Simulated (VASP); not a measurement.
# Pr2B (P4/mmm) in VASP: notebook

Runs on Pr2B. Level: PBE. Tasks: relaxation of cell and atoms, single point.

All numbers are computed with VASP 6.6.1; they aren't measurements. Logs are shortened: lines on timing, memory, paths and dates and some standing lists are left out, and cuts for length are marked.

### 1 The cell of the first run

The structure is tetragonal, space group P4/mmm (No. 123). The conventional cell has a = 3.438 Å, b = 3.438 Å, c = 5.593 Å, α = 90.00°, β = 90.00°, γ = 90.00°. Within 3.2 Å of Pr (site symmetry 4/mmm) lie 4 B at 2.43 Å and 2 Pr at 2.80 Å. Within 3.8 Å of Pr (site symmetry 4/mmm) lie 6 Pr at 2.80 to 3.44 Å and 8 B at 3.71 Å. Within 3.2 Å of B (site symmetry 4/mmm) lie 4 Pr at 2.43 Å.

The cell was generated, and may not be a known phase.

### 2 Relaxation of cell and atoms, PBE

Input file INCAR:

```
PREC = Accurate
ENCUT = 500
EDIFF = 1E-7
ISMEAR = 0
SIGMA = 0.2
LREAL = F
LASPH = T
NELM = 200
ALGO = Normal
ISIF = 3
LWAVE = F
LCHARG = F
GGA = PE
IBRION = 2
NSW = 36
EDIFFG = -0.08
GGA_COMPAT = F
NELMIN = 4
LMAXMIX = 6
```

Input file KPOINTS:

```
Automatic mesh
0
Gamma
  6 6 4
```

Input file POSCAR:

```
Pr2B
1.0
    3.4382019400      0.0000000000      0.0000000000
    0.0000000000      3.4382019400      0.0000000000
    0.0000000000      0.0000000000      5.5934089500
Pr B
2 1
Direct
    0.0000000000      0.0000000000      0.5000000000
    0.0000000000      0.0000000000      0.0000000000
    0.5000000000      0.5000000000      0.5000000000
```

Potentials or basis: VASP PAW PBE potentials, release 64 (Pr_3, B), 4f in core.

Launch:

```console
$ cat potpaw_PBE.64/Pr_3/POTCAR potpaw_PBE.64/B/POTCAR > POTCAR
$ mpirun -np 1 vasp_std > vasp.out
```

OUTCAR:

```text
PREC = Accurate
   ENCUT = 500
   EDIFF = 1E-7
   ISMEAR = 0
   LREAL = F
   LASPH = T
   NELM = 200
   ISIF = 3
   GGA = PE
   IBRION = 2
   NSW = 36
   EDIFFG = -0.08
   NELMIN = 4

 ion  position               nearest neighbor table
   1  0.000  0.000  0.500-   3 2.43   3 2.43   3 2.43   3 2.43   2 2.80   2 2.80
   2  0.000  0.000  0.000-   1 2.80   1 2.80
   3  0.500  0.500  0.500-   1 2.43   1 2.43   1 2.43   1 2.43

  LATTYP: Found a simple tetragonal cell.
 ALAT       =     3.4382019400
 C/A-ratio  =     1.6268413105

  Lattice vectors:

 A1 = (   3.4382019400,   0.0000000000,   0.0000000000)
 A2 = (   0.0000000000,   3.4382019400,   0.0000000000)
 A3 = (   0.0000000000,   0.0000000000,   5.5934089500)

Analysis of symmetry for initial positions (statically):
=====================================================================
 Subroutine PRICEL returns:
 Original cell was already a primitive cell.

 Routine SETGRP: Setting up the symmetry group for a
 simple tetragonal supercell.

 Subroutine GETGRP returns: Found 16 space group operations
 (whereof 16 operations were pure point group operations)
 out of a pool of 16 trial point group operations.

The static configuration has the point symmetry D_4h.

Analysis of symmetry for dynamics (positions and initial velocities):
=====================================================================
 Subroutine PRICEL returns:
 Original cell was already a primitive cell.

 Routine SETGRP: Setting up the symmetry group for a
 simple tetragonal supercell.

 Subroutine GETGRP returns: Found 16 space group operations
 (whereof 16 operations were pure point group operations)
 out of a pool of 16 trial point group operations.

The dynamic configuration has the point symmetry D_4h.

 Subroutine INISYM returns: Found 16 space group operations
 (whereof 16 operations are pure point group operations),
 and found     1 'primitive' translations

----------------------------------------------------------------------------------------

                                     Primitive cell

  volume of cell :      66.1210

  direct lattice vectors                    reciprocal lattice vectors
     3.438201940  0.000000000  0.000000000     0.290849699  0.000000000  0.000000000
     0.000000000  3.438201940  0.000000000     0.000000000  0.290849699  0.000000000
     0.000000000  0.000000000  5.593408950     0.000000000  0.000000000  0.178781850

  length of vectors
     3.438201940  3.438201940  5.593408950     0.290849699  0.290849699  0.178781850

  position of ions in fractional coordinates (direct lattice)
     0.000000000  0.000000000  0.500000000
     0.000000000  0.000000000  0.000000000
     0.500000000  0.500000000  0.500000000

  ion indices of the primitive-cell ions
   primitive index   ion index
                 1           1
                 2           2
                 3           3

----------------------------------------------------------------------------------------

 KPOINTS: Automatic mesh

Automatic generation of k-mesh.
 Grid dimensions read from file:
 generate k-points for:    6    6    4

 Generating k-lattice:

  Cartesian coordinates                     Fractional coordinates (reciprocal lattice)
     0.048474950  0.000000000  0.000000000     0.166666667  0.000000000  0.000000000
     0.000000000  0.048474950  0.000000000     0.000000000  0.166666667  0.000000000
     0.000000000  0.000000000  0.044695463     0.000000000  0.000000000  0.250000000

  Length of vectors
     0.048474950  0.048474950  0.044695463

  Shift w.r.t. Gamma in fractional coordinates (k-lattice)
     0.000000000  0.000000000  0.000000000

 Subroutine IBZKPT returns following result:
 ===========================================

 Found     30 irreducible k-points:

 Following reciprocal coordinates:
            Coordinates               Weight
  0.000000  0.000000  0.000000      1.000000
  0.166667  0.000000  0.000000      4.000000
  0.333333  0.000000  0.000000      4.000000
  0.500000  0.000000  0.000000      2.000000
  0.166667  0.166667  0.000000      4.000000
  0.333333  0.166667  0.000000      8.000000
[... 16 lines left out ...]
  0.333333  0.000000  0.500000      4.000000
  0.500000  0.000000  0.500000      2.000000
 [... further k-points ...]
   k-points           NKPTS =     30   k-points in BZ     NKDIM =     30   number of bands    NBANDS=     16
   number of dos      NEDOS =    301   number of ions     NIONS =      3
   total plane-waves  NPLWV =  32928
   dimension x,y,z NGX =    28 NGY =   28 NGZ =   42
   dimension x,y,z NGXF=    56 NGYF=   56 NGZF=   84
   ions per type =               2   1
   NGX,Y,Z   is equivalent  to a cutoff of  13.54, 13.54, 12.48 a.u.
   NGXF,Y,Z  is equivalent  to a cutoff of  27.08, 27.08, 24.97 a.u.
 SYSTEM =  unknown system
   PREC   = accura    normal or accurate (medium, high low for compatibility)
   ISTART =      0    job   : 0-new  1-cont  2-samecut
   ICHARG =      2    charge: 1-file 2-atom 10-const
   ISPIN  =      1    spin polarized calculation?
   LNONCOLLINEAR =      F non collinear calculations
   LSORBIT =      F    spin-orbit coupling
   LASPH  =      T    aspherical Exc in radial PAW
   ENCUT  =  500.0 eV  36.75 Ry    6.06 a.u.   6.27  6.27 10.20*2*pi/ulx,y,z
   NELM   =    200;   NELMIN=  4; NELMDL= -5     # of ELM steps
   EDIFF  = 0.1E-06   stopping-criterion for ELM
   LREAL  =      F    real-space projection
   EDIFFG = -.8E-01   stopping-criterion for IOM
   NSW    =     36    number of steps for IOM
   IBRION =      2    ionic relax: 0-MD 1-quasi-New 2-CG
   NFREE  =      1    steps in history (QN), initial steepest desc. (CG)
   ISIF   =      3    stress and relaxation
   ISYM   =      2    0-nonsym 1-usesym 2-fastsym
   POTIM  = 0.5000    time-step for ionic-motion
   TEBEG  =    0.0;   TEEND  =   0.0 temperature during run
   PSTRESS=    0.0 pullay stress
   NELECT =      25.0000    total number of electrons
   NUPDOWN=      -1.0000    fix difference up-down
   EMIN   =  10.00;   EMAX   =-10.00  energy-range for DOS
   EFERMI =   0.00;   METHOD = LEGACY
   ISMEAR =     0;   SIGMA  =   0.20  broadening in eV -4-tet -1-fermi 0-gaus
   EFERMI_NEDOS =   21; number of points for ismear=-14 and -15
   IALGO  =     38    algorithm
   IMIX   =      4    mixing-type and parameters
     AMIX     =   0.40;   BMIX     =  1.00
     AMIX_MAG =   1.60;   BMIX_MAG =  1.00
  volume/ion in A,a.u.               =      22.04       148.74
  Fermi-wavevector in a.u.,A,eV,Ry     =   1.183791  2.237041 19.066678  1.401361
  Thomas-Fermi vector in A             =   2.320018
   LORBIT       =      0    0 simple, 1 ext, 2 COOP (PROOUT), +10 PAW based schemes
   GGA     = PE    functional components
   LHFCALC =     F    Hartree Fock is set to
   AEXX    =    0.0000 exact exchange contribution
   IVDW    =     0    specifies the selected vdW correction
   LEPSILON=     F    determine dielectric tensor
   LRPA    =     F    only Hartree local field effects (RPA)
 conjugate gradient relaxation of ions
 non-spin polarized calculation
 Gauss-broadening in eV      SIGMA  =   0.20
  energy-cutoff  :      500.00
  volume of cell :       66.12
 maximum number of plane-waves:      1700
 NGX is ok and might be reduce to    28

--------------------------------------- Ionic step        1  -------------------------------------------

 number of electron      25.0000000 magnetization

 Free energy of the ion-electron system (eV)
  ---------------------------------------------------
  ext. energy  EPLUGINS =         0.00000000
  ---------------------------------------------------
  free energy    TOTEN  =       -11.89871598 eV

  energy without entropy =      -11.83097799  energy(sigma->0) =      -11.86484698

 E-fermi :   4.6337     XC(G=0): -10.5461

 val. band max:        4.6213084730   @ k =   0.3333   0.3333   0.0000
 cond. band min:       4.6570942602   @ k =   0.3333   0.1667   0.0000
 fundamental gap:      0.0357857872
 Fermi energy:         4.6336687251

 k-point     1 :       0.0000    0.0000    0.0000
  band No.  band energies     occupation
      1     -32.2168      2.00000
      2     -30.5517      2.00000
      3     -16.1300      2.00000
      4     -13.5376      2.00000
      5     -13.5376      2.00000
      6     -12.1596      2.00000
[... 8 lines left out ...]
     15       5.6024      0.00000
     16       5.6024      0.00000
[... 419 lines left out ...]
 k-point    24 :       0.5000    0.0000    0.5000
  band No.  band energies     occupation
      1     -32.0168      2.00000
      2     -30.5687      2.00000
      3     -14.5552      2.00000
      4     -14.4261      2.00000
      5     -13.7098      2.00000
      6     -13.3617      2.00000
[... 8 lines left out ...]
     15       7.2635      0.00000
     16       8.3276      0.00000

 [... further k-points ...]

------------------------ aborting loop because EDIFF is reached ----------------------------------------

  FORCE on cell =-STRESS in cart. coord.  units (eV):
  Direction    XX          YY          ZZ          XY          YZ          ZX
  --------------------------------------------------------------------------------------
  -------------------------------------------------------------------------------------
  Total        7.3350526      7.3350526      8.6863500      0.0000000      0.0000000      0.0000000
  in kB      177.7356216    177.7356216    210.4789019      0.0000000      0.0000000      0.0000000
  external PRESSURE =     188.6500484 kB  Pullay stress =       0.0000000 kB

 VOLUME and BASIS-vectors are now :
 -----------------------------------------------------------------------------
  energy-cutoff  :      500.00
  volume of cell :       66.12
      direct lattice vectors                 reciprocal lattice vectors
     3.438201940  0.000000000  0.000000000     0.290849699  0.000000000  0.000000000
     0.000000000  3.438201940  0.000000000     0.000000000  0.290849699  0.000000000
     0.000000000  0.000000000  5.593408950     0.000000000  0.000000000  0.178781850
[... 149 lines left out ...]
 POSITION                                       TOTAL-FORCE (eV/Angst)
 -----------------------------------------------------------------------------------
     -0.00000      3.73189      3.27208         0.000000     -0.000000      0.000000
     -0.00000      3.73189      6.54416         0.000000     -0.000000      0.000000
      1.86595      1.86595      3.27208        -0.000000      0.000000      0.000000
 -----------------------------------------------------------------------------------
    total drift:                               -0.000000      0.000000      0.000000

  FREE ENERGIE OF THE ION-ELECTRON SYSTEM (eV)
  ---------------------------------------------------
  free  energy   TOTEN  =       -13.0949246115 eV

  energy  without entropy=      -12.9969597132  energy(sigma->0) =      -13.04594216

--------------------------------------- Ionic step        6  -------------------------------------------

 number of electron      25.0000000 magnetization

 Free energy of the ion-electron system (eV)
  ---------------------------------------------------
  ext. energy  EPLUGINS =         0.00000000
  ---------------------------------------------------
  free energy    TOTEN  =       -13.09972664 eV

  energy without entropy =      -13.00019194  energy(sigma->0) =      -13.04995929

 E-fermi :   2.6168     XC(G=0):  -9.1831

 val. band max:        2.5803268507   @ k =   0.3333   0.3333   0.2500
 cond. band min:       2.6445083442   @ k =   0.3333   0.0000   0.2500
 fundamental gap:      0.0641814935
 Fermi energy:         2.6168294283

 k-point     1 :       0.0000    0.0000    0.0000
  band No.  band energies     occupation
      1     -34.3674      2.00000
      2     -32.7688      2.00000
      3     -16.6886      2.00000
      4     -16.0021      2.00000
      5     -16.0021      2.00000
      6     -14.7525      2.00000
[... 8 lines left out ...]
     15       4.4310      0.00000
     16       4.4310      0.00000
[... 419 lines left out ...]
 k-point    24 :       0.5000    0.0000    0.5000
  band No.  band energies     occupation
      1     -34.3217      2.00000
      2     -32.7239      2.00000
      3     -16.5506      2.00000
      4     -16.3463      2.00000
      5     -15.9497      2.00000
      6     -15.2396      2.00000
[... 8 lines left out ...]
     15       4.2827      0.00000
     16       4.9095      0.00000

 [... further k-points ...]

------------------------ aborting loop because EDIFF is reached ----------------------------------------

  FORCE on cell =-STRESS in cart. coord.  units (eV):
  Direction    XX          YY          ZZ          XY          YZ          ZX
  --------------------------------------------------------------------------------------
  -------------------------------------------------------------------------------------
  Total        0.1039439      0.1039439      0.0357798      0.0000000      0.0000000      0.0000000
  in kB        1.8216454      1.8216454      0.6270511      0.0000000      0.0000000      0.0000000
  external PRESSURE =       1.4234473 kB  Pullay stress =       0.0000000 kB

 VOLUME and BASIS-vectors are now :
 -----------------------------------------------------------------------------
  energy-cutoff  :      500.00
  volume of cell :       91.42
      direct lattice vectors                 reciprocal lattice vectors
     3.711210069  0.000000000  0.000000000     0.269453893  0.000000000  0.000000000
     0.000000000  3.711210069 -0.000000000     0.000000000  0.269453893 -0.000000000
    -0.000000000  0.000000000  6.637657495    -0.000000000  0.000000000  0.150655559

 POSITION                                       TOTAL-FORCE (eV/Angst)
 -----------------------------------------------------------------------------------
     -0.00000      0.00000      3.31883         0.000000     -0.000000      0.000000
      0.00000      0.00000      0.00000         0.000000     -0.000000      0.000000
      1.85561      1.85561      3.31883        -0.000000      0.000000      0.000000
 -----------------------------------------------------------------------------------
    total drift:                               -0.000000      0.000000      0.000000

  FREE ENERGIE OF THE ION-ELECTRON SYSTEM (eV)
  ---------------------------------------------------
  free  energy   TOTEN  =       -13.0997266435 eV

  energy  without entropy=      -13.0001919355  energy(sigma->0) =      -13.04995929

 reached required accuracy - stopping structural energy minimisation
```

It took 2.5 min on 1 thread of Intel Xeon Platinum 8488C (Sapphire Rapids), shared host; peak memory 0.2 GiB.

Results:

| Item | Value |
| --- | --- |
| Free energy | -13.0997 eV |
| Relaxed volume | 30.47 Å³/atom |
| Relaxed cell | a = 3.711 Å, b = 3.711 Å, c = 6.638 Å, α = 90.00°, β = 90.00°, γ = 90.00° |
| Space group after relaxing (to 0.1 Å) | P4/mmm (No. 123) |
| Energy gained by relaxing | 400.3 meV/atom |
| Ionic steps | 6 |
| Pressure after relaxing | 0.1 GPa |
| Band gap on the k mesh | zero (an odd number of electrons rules out a gap without spin polarisation) |

Stress tensor (GPa, compression positive):
```
0.18 0.00 0.00
0.00 0.18 0.00
0.00 0.00 0.06
```

The path:
```tsv
step	energy change (eV)	largest force (eV/Å)	pressure (GPa)	volume (Å³)
1	0.0000	0.0000	18.87	66.12
2	-1.0934	0.0000	-1.65	94.18
3	-1.1119	0.0000	-0.05	89.65
4	-1.1122	0.0000	-0.26	90.20
5	-1.1962	0.0000	-0.05	91.14
6	-1.2010	0.0000	0.14	91.42
```

Final structure:
```
CELL_PARAMETERS angstrom
3.71121 0.00000 0.00000
0.00000 3.71121 0.00000
0.00000 0.00000 6.63766
ATOMIC_POSITIONS crystal
Pr 0.00000 0.00000 0.50000
Pr 0.00000 0.00000 0.00000
B 0.50000 0.50000 0.50000
```

Levels at points of the mesh, in eV from the Fermi level:
| k point | band 8 | band 9 | band 10 | band 11 | band 12 | band 13 | band 14 | band 15 | band 16 |
| --- | --- | --- | --- | --- | --- | --- | --- | --- | --- |
| (0.00, 0.00, 0.00) | -17.12 | -6.35 | -2.11 | -0.77 | -0.62 | -0.42 | 0.62 | 1.81 | 1.81 |
| (0.50, 0.00, 0.00) | -17.01 | -3.89 | -2.43 | -2.30 | -0.94 | -0.69 | -0.10 | 2.04 | 2.28 |
| (0.50, 0.50, 0.00) | -17.26 | -5.88 | -0.81 | -0.72 | -0.72 | -0.13 | 0.97 | 1.23 | 1.23 |
| (0.00, 0.00, 0.50) | -17.12 | -6.27 | -2.55 | -0.42 | 0.30 | 0.33 | 0.91 | 2.11 | 2.11 |
| (0.50, 0.00, 0.50) | -17.02 | -3.95 | -2.27 | -1.61 | -0.92 | -0.49 | 0.18 | 1.67 | 2.29 |
| (0.50, 0.50, 0.50) | -17.59 | -5.86 | -1.26 | 0.11 | 0.11 | 0.82 | 0.82 | 1.89 | 2.12 |

Caveat: the volume moved by over 15 % at a fixed basis, so the end points are rough; spin-orbit coupling is left out, which moves the levels of the heavy elements; the 4f electrons are frozen in the core, so they carry no moment and show no levels.

### 3 Single point, PBE

This run uses another cell than the first one, of 27.56 Å³/atom.

Input file INCAR:

```
SYSTEM = Pr2B
  ALGO = Normal
  EDIFF = 1E-6
  ENCUT = 500
  GGA = PE
  GGA_COMPAT = .FALSE.
  ISIF = 2
  ISMEAR = 0
  LASPH = .TRUE.
  LCHARG = .FALSE.
  LMAXMIX = 6
  LREAL = .FALSE.
  LWAVE = .FALSE.
  NBANDS = 20
  NELM = 200
  PREC = Accurate
  SIGMA = 0.1
```

Input file KPOINTS:

```
k-points
0
G
  10 10 8
  0 0 0
```

Input file POSCAR:

```
Pr2B
1.0
    3.9286099425      0.0000000000      0.0000000000
    0.0000000000      3.9286099425      0.0000000000
    0.0000000000      0.0000000000      5.3571749150
Pr B
2 1
Direct
    0.0000000000      0.0000000000      0.5000000000
    0.5000000000      0.5000000000      0.0000000000
    0.0000000000      0.0000000000      0.0000000000
```

Potentials or basis: VASP PAW PBE potentials, release 64 (Pr_3, B), 4f in core.

Launch:

```console
$ cat potpaw_PBE.64/Pr_3/POTCAR potpaw_PBE.64/B/POTCAR > POTCAR
$ mpirun -np 1 vasp_std > vasp.out
```

It took 2.2 min on 1 thread of Intel Xeon Platinum 8488C (Sapphire Rapids), shared host; peak memory 0.28 GiB.

Results (log left out):

* Free energy: -15.5411 eV
* Pressure: 0.1 GPa
* Band gap on the k mesh: zero (an odd number of electrons rules out a gap without spin polarisation)

Levels at points of the mesh, in eV from the Fermi level:
```
           k point  band 11  band 12  band 13  band 14  band 15  band 16
(0.00, 0.00, 0.00)    -0.72     1.04     1.64     1.64     1.97     1.98
(0.50, 0.00, 0.00)    -0.60    -0.19    -0.10     0.28     0.70     2.31
(0.50, 0.50, 0.00)    -0.66    -0.66     0.69     0.69     1.92     4.89
(0.00, 0.00, 0.50)    -0.89     0.15     0.47     0.92     0.92     1.98
(0.50, 0.00, 0.50)    -2.35    -1.09    -0.02     1.30     1.41     1.69
(0.50, 0.50, 0.50)    -0.53    -0.53    -0.43     0.78     0.78     2.95
```

Caveat: spin-orbit coupling is left out, which moves the levels of the heavy elements; the 4f electrons are frozen in the core, so they carry no moment and show no levels. Spin polarisation is off, so any magnetic state and its effect on volume and gap are missing.

The gap in the log of VASP goes by the Fermi energy; the results here count the filled bands.